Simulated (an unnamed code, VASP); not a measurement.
**Rh: VASP beside the unnamed code**

Contents of INCAR:

```
PREC = Accurate ; ENCUT = 600
EDIFF = 1E-6 ; ISMEAR = 0
SIGMA = 0.15 ; LREAL = F
LASPH = T ; NELM = 60
ALGO = Fast ; ISIF = 3
LWAVE = F ; LCHARG = F
GGA = PS ; IBRION = 2
NSW = 100 ; EDIFFG = -0.01
```

KPOINTS

```
regular mesh
0
Gamma
  16 16 16
```

File POSCAR:

```
Rh
1.0
    0.0079560921      1.9019137630      1.8687985452
    1.8992436715      0.0085033702      1.8682512671
    1.9079519744      1.9100747878     -0.0002049327
Rh
1
Direct
    0.0000000000      0.0000000000      0.0000000000
```

Input for the unnamed code:

```yaml
crystal:
  lattice:
    - [0.0079560921, 1.901913763, 1.8687985452]
    - [1.8992436715, 0.0085033702, 1.8682512671]
    - [1.9079519744, 1.9100747878, -0.0002049327]
  atoms:
    - { symbol: Rh, position: [0.0, 0.0, 0.0] }
basis:
  ecutwfc: 420
kpoints:
  mp_grid: { grid: [16, 16, 16] }
hamiltonian:
  xc: pbesol
scf:
  occupations: { method: gaussian, width: 0.15 }
output:
  forces: true
  stress: true
  eigenvalues: true
relax:
  adjacent_minimum: "off"
  f_tol: 0.01
  max_steps: 80
  cell: { stress_tol: 0.1 }
```

Change from the starting cell: cell sheared at random, sigma 0.01, atoms nudged by 0.01 Å; relaxed back.

Alike in both runs: task relaxation of cell and atoms; functional PBEsol; k mesh 16 × 16 × 16; occupations gaussian, width 0.15 eV; no spin polarisation.

|  | VASP | unnamed code |
| --- | --- | --- |
| version | VASP 6.6.1 | unnamed code |
| potentials or method | VASP PAW PBE potentials, release 64 (Rh_pv) | scalar-relativistic, plane waves, PAW |
| plane-wave cutoff (eV) | 600 | 420 |
| valence electrons in the cell | 15 | 17 |

The unnamed code gave:

- gap on the k mesh at the Fermi level, each at its own relaxed structure (eV): none
- relaxed volume (Å³/atom): 13.51
- relaxed length of the cell vector where the two differ most in proportion (Å): 2.673

Q: Estimate VASP's values.

A: gap on the k mesh at the Fermi level, each at its own relaxed structure (eV): none; relaxed volume (Å³/atom): 13.50; relaxed length of the cell vector where the two differ most in proportion (Å): 2.673.

VASP's potentials were made for PBE, not for PBEsol. A gap of «none» marks a metal or a gap that the smearing closes. VASP's potentials hold 15 valence electrons a cell and the unnamed code's 17, so a difference there can come from the potentials and not from the codes.

Cost of the runs:

|  | VASP | unnamed code |
| --- | --- | --- |
| wall time | not given | 40 s |
| run on | 1 core | 4 threads |
| processor | AMD EPYC 7R13 (Zen 3) | Intel Xeon at 2.3 GHz |
| launch command | `mpirun -np 1 vasp_std > vasp.out` | `dft run input.yaml --threads 4 --pin off --max-ram 2560MiB --backend cpu --events-out ev --progress --plain --runs-dir out` |

Each run was timed once on a shared host, so it is rough. The unnamed code's time covers its whole relaxation, of 5 steps. The unnamed code was a development build. These times show the scale of the cost.
